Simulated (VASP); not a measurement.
Zr2BAs3:

```
Zr B As
1.0
     3.79301    0.00000    0.00000
    -1.89651    3.28484    0.00000
     0.00000    0.00000   10.41870
Zr B As
2 1 3
Cartesian
  0.0000 2.1899 1.5231
  0.0000 2.1899 8.7553
  0.0000 0.0000 1.9885
  0.0000 0.0000 0.0000
  0.0000 2.1899 4.1906
  1.8965 1.0949 7.0919
```

- Program: VASP 6.6.1
- Task: relaxation of cell and atoms
- Functional: PBE
- Dispersion: D3(BJ)
- Potentials or basis: VASP PAW PBE potentials, release 64 (Zr_sv, B, As)
- Cutoff: 600 eV
- k mesh: 6 × 6 × 2
- Occupations: gaussian, width 0.1 eV
- Spin: no spin polarisation

At the start: pressure 1.8 GPa; volume 21.64 Å³/atom.

**Question.** How do energy, volume and symmetry change on relaxing?

**Answer.** Over 29 steps the energy falls by 552.9 meV/atom and the volume is 18.38 Å³/atom (-15.0 %); space group P3m1 (No. 156, to 0.1 Å) before and after.

The path:
```
step  energy change (eV)  largest force (eV/Å)  pressure (GPa)  volume (Å³)
   1              0.0000                2.8442            1.77       129.81
   2             -0.5583                1.4926           -2.42       134.33
   3             -0.6118                1.3691           -3.22       135.82
   4             -0.5999                1.8884           -4.27       138.83
   5             -0.9918                2.6656            0.94       129.60
   6             -1.0039                2.8732            2.44       127.68
   7             -1.4084                1.9171            1.18       125.90
   8             -1.7180                3.6087            2.82       120.66
   9             -1.8179                2.2384            1.27       122.58
  10             -2.3338                2.3868           -1.03       122.55
  11             -2.5257                2.6714           -2.24       122.37
  12             -2.5402                2.6555           -2.36       122.29
  13             -2.8310                1.2142           -0.39       118.14
  14             -2.8675                0.9334            0.93       116.29
  15             -2.9560                0.7299           -1.12       117.19
  16             -3.0397                0.6250           -4.90       119.00
  17             -3.0784                0.6020           -4.78       118.33
  18             -3.1879                0.5775           -4.29       116.32
  19             -3.2481                0.9518           -2.51       112.32
  20             -3.2598                0.5959           -3.19       113.59
  21             -3.2896                0.4521           -2.00       112.37
  22             -3.3104                0.3498            0.13       110.36
  23             -3.3105                0.3506            0.26       110.24
  24             -3.3145                0.1982            0.11       110.27
  25             -3.3166                0.0918           -0.10       110.31
  26             -3.3171                0.0752           -0.03       110.24
  27             -3.3174                0.0558            0.10       110.13
  28             -3.3176                0.0446            0.04       110.20
  29             -3.3177                0.0256           -0.09       110.30
```

Final structure:
```
Zr B As
1.0
     3.40451    0.00000    0.00000
    -1.70225    2.94839    0.00000
     0.00000    0.00000   10.98868
Zr B As
2 1 3
Direct
  0.33333 0.66667 0.14901
  0.33333 0.66667 0.80962
  0.00000 0.00000 0.30257
  0.00000 0.00000 0.97421
  0.33333 0.66667 0.38999
  0.66667 0.33333 0.63491
```

Caveat: the volume moved by over 15 % at a fixed basis, so the end points are rough.

The PBE+D3(BJ) cell relaxation behind this (6 atoms in its input) needed 24 min (wall time) on one MPI rank of Intel Xeon Platinum 8259CL (Skylake/Cascade Lake). Command: `mpirun -np 1 vasp_std > vasp.out`. The host was shared with other jobs, which can slow a run.
